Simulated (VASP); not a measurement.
Runs of VASP 6.6.1 on MgO. The structure is that of space group P-6m2 (No. 187), or close to it. The cells are those of the table. 

```tsv
cell	gap on the mesh (eV)
a = 3.208, b = 3.208, c = 28.000 Å, angles 90.0, 90.0, 120.0°, 2 atoms	3.60
a = 3.374, b = 3.374, c = 28.000 Å, angles 90.0, 90.0, 120.0°, 2 atoms	3.19
a = 3.333, b = 3.333, c = 28.000 Å, angles 90.0, 90.0, 120.0°, 2 atoms	(a)
a = 3.249, b = 3.249, c = 28.000 Å, angles 90.0, 90.0, 120.0°, 2 atoms	3.51
a = 3.124, b = 3.124, c = 28.000 Å, angles 90.0, 90.0, 120.0°, 2 atoms	(b)
```

Alike in all rows: task single point; level LDA; potentials or basis VASP PAW LDA potentials, release 64 (Mg, O); no spin polarisation; k mesh 9 × 9 × 1; cutoff (eV) 520; smearing gaussian 0.02 eV.

Problem. Estimate the missing entries.

Solution. (a) 3.29; (b) 3.80.

A k mesh can miss the band edges.

Timing: 5 timed runs behind this (LDA single point; inputs of 2 atoms) took 34 to 98 s of wall time each (median 61 s), on one MPI rank of various Intel Xeon processors. Launch command: `mpirun -np 1 vasp_std > vasp.out`. The hosts were shared with other jobs, which can slow a run.
